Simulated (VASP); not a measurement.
# Ge (Fd-3m) in VASP: notebook

The runs below take Ge through single point, relaxation of cell and atoms, with PBEsol.

Program: VASP 6.6.1. These are calculated values, not measurements. Logs are shortened: lines on timing, memory, paths and dates and some standing lists are left out, and cuts for length are marked.

## Step 1: The cell of the first run

It takes space group Fd-3m (No. 227, cubic). Conventional cell: a = 5.676 Å, b = 5.676 Å, c = 5.676 Å, α = 90.00°, β = 90.00°, γ = 90.00°. Ge (site symmetry -43m) has 4 Ge at 2.46 Å within 3.2 Å.

## Step 2: Single point, PBEsol

Input file INCAR:

```
SYSTEM = Ge
ALGO = Normal
EDIFF = 1E-6
ENCUT = 500
GGA = PS
GGA_COMPAT = .False.
ISIF = 2
ISMEAR = -1
LASPH = .True.
LCHARG = .False.
LREAL = .False.
LWAVE = .False.
NBANDS = 21
NELM = 120
PREC = Accurate
SIGMA = 0.05
```

Input file KPOINTS:

```
k-points
0
Gamma
  10 10 10
  0 0 0
```

Input file POSCAR:

```
Ge
1.0
    0.0000000000      2.8379341560      2.8379341560
    2.8379341560      0.0000000000      2.8379341560
    2.8379341560      2.8379341560      0.0000000000
Ge
2
Direct
    0.5000000000      0.5000000000      0.5000000000
    0.7500000000      0.7500000000      0.7500000000
```

Potentials or basis: VASP PAW PBE potentials, release 64 (Ge_d).

On the command line:

```
$ cat potpaw_PBE.64/Ge_d/POTCAR > POTCAR
$ mpirun -np 1 vasp_std > vasp.out
```

OUTCAR:

```text
SYSTEM = Ge
   EDIFF = 1E-6
   ENCUT = 500
   GGA = PS
   ISIF = 2
   ISMEAR = -1
   LASPH = .True.
   LREAL = .False.
   NELM = 120
   PREC = Accurate

 ion  position               nearest neighbor table
   1  0.500  0.500  0.500-   2 2.46   2 2.46   2 2.46   2 2.46
   2  0.750  0.750  0.750-   1 2.46   1 2.46   1 2.46   1 2.46

  LATTYP: Found a face centered cubic cell.
 ALAT       =     5.6758683120

  Lattice vectors:

 A1 = (   0.0000000000,   2.8379341560,   2.8379341560)
 A2 = (   2.8379341560,   0.0000000000,   2.8379341560)
 A3 = (   2.8379341560,   2.8379341560,   0.0000000000)

Analysis of symmetry for initial positions (statically):
=====================================================================
 Subroutine PRICEL returns:
 Original cell was already a primitive cell.

 Routine SETGRP: Setting up the symmetry group for a
 face centered cubic supercell.

 Subroutine GETGRP returns: Found 48 space group operations
 (whereof 24 operations were pure point group operations)
 out of a pool of 48 trial point group operations.

The static configuration has the point symmetry T_d .
 The point group associated with its full space group is O_h .

Analysis of symmetry for dynamics (positions and initial velocities):
=====================================================================
 Subroutine PRICEL returns:
 Original cell was already a primitive cell.

 Routine SETGRP: Setting up the symmetry group for a
 face centered cubic supercell.

 Subroutine GETGRP returns: Found 48 space group operations
 (whereof 24 operations were pure point group operations)
 out of a pool of 48 trial point group operations.

The dynamic configuration has the point symmetry T_d .
 The point group associated with its full space group is O_h .

 Subroutine INISYM returns: Found 48 space group operations
 (whereof 24 operations are pure point group operations),
 and found     1 'primitive' translations

----------------------------------------------------------------------------------------

                                     Primitive cell

  volume of cell :      45.7127

  direct lattice vectors                    reciprocal lattice vectors
     0.000000000  2.837934156  2.837934156    -0.176184496  0.176184496  0.176184496
     2.837934156  0.000000000  2.837934156     0.176184496 -0.176184496  0.176184496
     2.837934156  2.837934156  0.000000000     0.176184496  0.176184496 -0.176184496

  length of vectors
[... 80 lines left out ...]
   ENCUT  =  500.0 eV  36.75 Ry    6.06 a.u.   7.32  7.32  7.32*2*pi/ulx,y,z
   NELM   =    120;   NELMIN=  2; NELMDL= -5     # of ELM steps
   EDIFF  = 0.1E-05   stopping-criterion for ELM
   LREAL  =      F    real-space projection
   EDIFFG = 0.1E-04   stopping-criterion for IOM
   NSW    =      0    number of steps for IOM
   IBRION =     -1    ionic relax: 0-MD 1-quasi-New 2-CG
   NFREE  =      0    steps in history (QN), initial steepest desc. (CG)
   ISIF   =      2    stress and relaxation
   ISYM   =      2    0-nonsym 1-usesym 2-fastsym
   POTIM  = 0.5000    time-step for ionic-motion
   TEBEG  =    0.0;   TEEND  =   0.0 temperature during run
   PSTRESS=    0.0 pullay stress
   NELECT =      28.0000    total number of electrons
   NUPDOWN=      -1.0000    fix difference up-down
   EMIN   =  10.00;   EMAX   =-10.00  energy-range for DOS
   EFERMI =   0.00;   METHOD = LEGACY
   ISMEAR =    -1;   SIGMA  =   0.05  broadening in eV -4-tet -1-fermi 0-gaus
   EFERMI_NEDOS =   21; number of points for ismear=-14 and -15
   IALGO  =     38    algorithm
   IMIX   =      4    mixing-type and parameters
     AMIX     =   0.40;   BMIX     =  1.00
     AMIX_MAG =   1.60;   BMIX_MAG =  1.00
  volume/ion in A,a.u.               =      22.86       154.24
  Fermi-wavevector in a.u.,A,eV,Ry     =   1.390321  2.627326 26.299973  1.932993
  Thomas-Fermi vector in A             =   2.514268
   LORBIT       =      0    0 simple, 1 ext, 2 COOP (PROOUT), +10 PAW based schemes
   GGA     = PS    functional components
   LHFCALC =     F    Hartree Fock is set to
   AEXX    =    0.0000 exact exchange contribution
   IVDW    =     0    specifies the selected vdW correction
   LEPSILON=     F    determine dielectric tensor
   LRPA    =     F    only Hartree local field effects (RPA)
 non-spin polarized calculation
  energy-cutoff  :      500.00
  volume of cell :       45.71
 maximum number of plane-waves:      1211
 NGX is ok and might be reduce to    30

 number of electron      28.0000014 magnetization

 Free energy of the ion-electron system (eV)
  ---------------------------------------------------
  ext. energy  EPLUGINS =         0.00000000
  ---------------------------------------------------
  free energy    TOTEN  =        -9.87130446 eV

  energy without entropy =       -9.87064236  energy(sigma->0) =       -9.87097341

 E-fermi :   4.7730     XC(G=0): -10.0832

 val. band max:        4.7692027424   @ k =   0.0000   0.0000   0.0000
 cond. band min:       4.8627792369   @ k =   0.5000   0.0000   0.0000
 fundamental gap:      0.0935764946
 Fermi energy:         4.7730357420

 k-point     1 :       0.0000    0.0000    0.0000
  band No.  band energies     occupation
      1     -19.9795      2.00000
      2     -19.9795      2.00000
      3     -19.9795      2.00000
      4     -19.9436      2.00000
      5     -19.9436      2.00000
      6     -19.7366      2.00000
[... 565 lines left out ...]
     20      16.2396      0.00000
     21      16.4742      0.00000

 [... further k-points ...]

------------------------ aborting loop because EDIFF is reached ----------------------------------------

  FORCE on cell =-STRESS in cart. coord.  units (eV):
  Direction    XX          YY          ZZ          XY          YZ          ZX
  --------------------------------------------------------------------------------------
  -------------------------------------------------------------------------------------
  Total       -0.1390397     -0.1390397     -0.1390397      0.0000000      0.0000000     -0.0000000
  in kB       -4.8731811     -4.8731811     -4.8731811      0.0000000      0.0000000     -0.0000000
  external PRESSURE =      -4.8731811 kB  Pullay stress =       0.0000000 kB

 VOLUME and BASIS-vectors are now :
 -----------------------------------------------------------------------------
  energy-cutoff  :      500.00
  volume of cell :       45.71
      direct lattice vectors                 reciprocal lattice vectors
     0.000000000  2.837934156  2.837934156    -0.176184496  0.176184496  0.176184496
     2.837934156  0.000000000  2.837934156     0.176184496 -0.176184496  0.176184496
     2.837934156  2.837934156  0.000000000     0.176184496  0.176184496 -0.176184496

 POSITION                                       TOTAL-FORCE (eV/Angst)
 -----------------------------------------------------------------------------------
      2.83793      2.83793      2.83793        -0.000000     -0.000000     -0.000000
      4.25690      4.25690      4.25690         0.000000      0.000000      0.000000
 -----------------------------------------------------------------------------------
    total drift:                                0.000000     -0.000000     -0.000000

  FREE ENERGIE OF THE ION-ELECTRON SYSTEM (eV)
  ---------------------------------------------------
  free  energy   TOTEN  =        -9.8713044596 eV

  energy  without entropy=       -9.8706423631  energy(sigma->0) =       -9.87097341
```

OSZICAR:

```text
N       E                     dE             d eps       ncg     rms          rms(c)
DAV:   1     0.190527839688E+03    0.19053E+03   -0.14403E+04  2202   0.353E+03
DAV:   2     0.176240548203E+02   -0.17290E+03   -0.16750E+03  1989   0.608E+02
DAV:   3    -0.910125068745E+01   -0.26725E+02   -0.26551E+02  2279   0.142E+02
DAV:   4    -0.100043772706E+02   -0.90313E+00   -0.90266E+00  2194   0.304E+01
DAV:   5    -0.100194864815E+02   -0.15109E-01   -0.15109E-01  2269   0.434E+00    0.322E+00
DAV:   6    -0.991850523763E+01    0.10098E+00   -0.35552E-02  2614   0.227E+00    0.183E+00
DAV:   7    -0.987019171270E+01    0.48314E-01   -0.57396E-02  2146   0.241E+00    0.157E-01
DAV:   8    -0.987118588749E+01   -0.99417E-03   -0.67846E-03  2206   0.114E+00    0.504E-02
DAV:   9    -0.987128615910E+01   -0.10027E-03   -0.23280E-04  2344   0.218E-01    0.120E-02
DAV:  10    -0.987130346771E+01   -0.17309E-04   -0.22276E-05  2500   0.377E-02    0.551E-03
DAV:  11    -0.987130445957E+01   -0.99186E-06   -0.57388E-06  2685   0.395E-02
   1 F= -.98713045E+01 E0= -.98709734E+01  d E =-.662096E-03
```

It took 32 s on 1 thread of Intel Xeon 8481C, shared host; peak memory 0.18 GiB.

What came out:

| Property | Result |
| --- | --- |
| Free energy | -9.8713 eV |
| Pressure | -0.5 GPa |
| Band gap on the k mesh | zero (filled and empty bands touch) |

Caveat: semilocal functionals underestimate gaps, and a narrow one can read as zero; the PAW data sets were made with another functional, which shifts forces and pressure a little.

## Step 3: Relaxation of cell and atoms, PBEsol

This run uses another cell than the first one, of 22.64 Å³/atom.

Input file INCAR:

```
SYSTEM = Ge
PREC = Accurate ; ENCUT = 500
EDIFF = 1E-7 ; ISMEAR = -1
SIGMA = 0.05 ; LREAL = .False.
LASPH = .True. ; NELM = 120
ALGO = Normal ; ISIF = 3
LWAVE = .False. ; LCHARG = .False.
GGA = PS ; IBRION = 2
NSW = 100 ; EDIFFG = -0.002
GGA_COMPAT = .False. ; NELMIN = 4
```

Input file KPOINTS:

```
regular mesh
0
Gamma
  10 10 10
  0 0 0
```

Input file POSCAR:

```
Ge
1.0
    0.0000000000      2.8289100000      2.8289100000
    2.8289100000      0.0000000000      2.8289100000
    2.8289100000      2.8289100000      0.0000000000
Ge
2
Direct
    0.5000000000      0.5000000000      0.5000000000
    0.7500000000      0.7500000000      0.7500000000
```

Potentials or basis: VASP PAW PBE potentials, release 64 (Ge_d).

On the command line:

```
$ cat potpaw_PBE.64/Ge_d/POTCAR > POTCAR
$ mpirun -np 1 vasp_std > vasp.out
```

Run time: 96 s. Hardware: 1 thread of Intel Xeon 8481C, shared host; peak memory 0.19 GiB.

The run converged. Its results:

```
Free energy                           : -9.8710 eV
Relaxed volume                        : 22.81 Å³/atom
Relaxed cell                          : a = 4.010 Å, b = 4.010 Å, c = 4.010 Å, α = 60.00°, β = 60.00°, γ = 60.00°
Space group after relaxing (to 0.1 Å) : Fd-3m (No. 227)
Energy gained by relaxing             : 0.3 meV/atom
Ionic steps                           : 5
Pressure after relaxing               : 0.0 GPa
Band gap on the k mesh                : zero (filled and empty bands touch)
```

Step by step:
```
step  energy change (eV)  largest force (eV/Å)  pressure (GPa)  volume (Å³)
   1              0.0000                0.0000            0.48        45.28
   2             -0.0005                0.0000           -0.08        45.72
   3             -0.0005                0.0000           -0.05        45.64
   4             -0.0005                0.0000            0.02        45.60
   5             -0.0005                0.0000           -0.01        45.61
```

Final structure:
```
Ge
1.0
     0.00000    2.83582    2.83582
     2.83582    0.00000    2.83582
     2.83582    2.83582    0.00000
Ge
2
Cartesian
  2.8358 2.8358 2.8358
  4.2537 4.2537 4.2537
```

Levels at points of the mesh, in eV from the Fermi level:
```csv
k point,band 11,band 12,band 13,band 14,band 15,band 16,band 17,band 18
"(0.00, 0.00, 0.00)",-12.75,-0.08,-0.01,-0.01,-0.01,2.52,2.52,2.52
"(0.50, 0.00, 0.00)",-10.67,-7.60,-1.41,-1.41,0.09,3.70,3.70,6.95
"(0.50, 0.50, 0.00)",-8.88,-8.88,-3.07,-3.07,0.67,0.67,9.42,9.42
```

Caveat: semilocal functionals underestimate gaps, and a narrow one can read as zero; the PAW data sets were made with another functional, which shifts forces and pressure a little.

The gap in the log of VASP goes by the Fermi energy; the results here count the filled bands.